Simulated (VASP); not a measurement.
Here is a VASP 6.6.1 calculation.

The input INCAR:

```
ALGO = Normal
EDIFF = 1E-7
ENCUT = 520
GGA = CA
ISIF = 2
ISMEAR = -1
LASPH = T
LCHARG = T
LELF = T
LREAL = F
LVHAR = T
LWAVE = F
NBANDS = 26
NELM = 60
PREC = Accurate
SIGMA = 0.1
```

File KPOINTS:

```
k-points
0
Gamma
  11 11 15
```

Contents of POSCAR:

```
Mn
1.0
    3.9175737646      0.0000000000      0.0000000000
   -1.9587868823      3.3927184013      0.0000000000
    0.0000000000      0.0000000000      2.4648830827
Mn
3
Direct
    1.0000000000      1.0000000000      0.0000000000
    0.3333333333      0.6666666667      0.5000000000
    0.6666666667      0.3333333333      0.5000000000
```

Potentials or basis: VASP PAW LDA potentials, release 64 (Mn_pv).

Run with:

```bash
$ cat potpaw_LDA.64/Mn_pv/POTCAR > POTCAR
$ mpirun -np 1 vasp_std > vasp.out
```

**Question.** What does it give for the band gap on the k mesh?

**Answer.** Zero (an odd number of electrons rules out a gap without spin polarisation).

**Question.** What does it give for the pressure?

**Answer.** -20.7 GPa.

Stress tensor (GPa, compression positive):
```
-21.14   0.00   0.00
  0.00 -21.14   0.00
  0.00   0.00 -19.76
```

Caveat: the cell stands under tension; the run has no spin polarisation. Spin polarisation is off, so any magnetic state and its effect on volume and gap are missing.

Timing: the LDA single point behind this (3 atoms in its input) needed 49 s of wall time on one MPI rank of Intel Xeon 6975P-C (Granite Rapids). The host was shared with other jobs, which can slow a run.
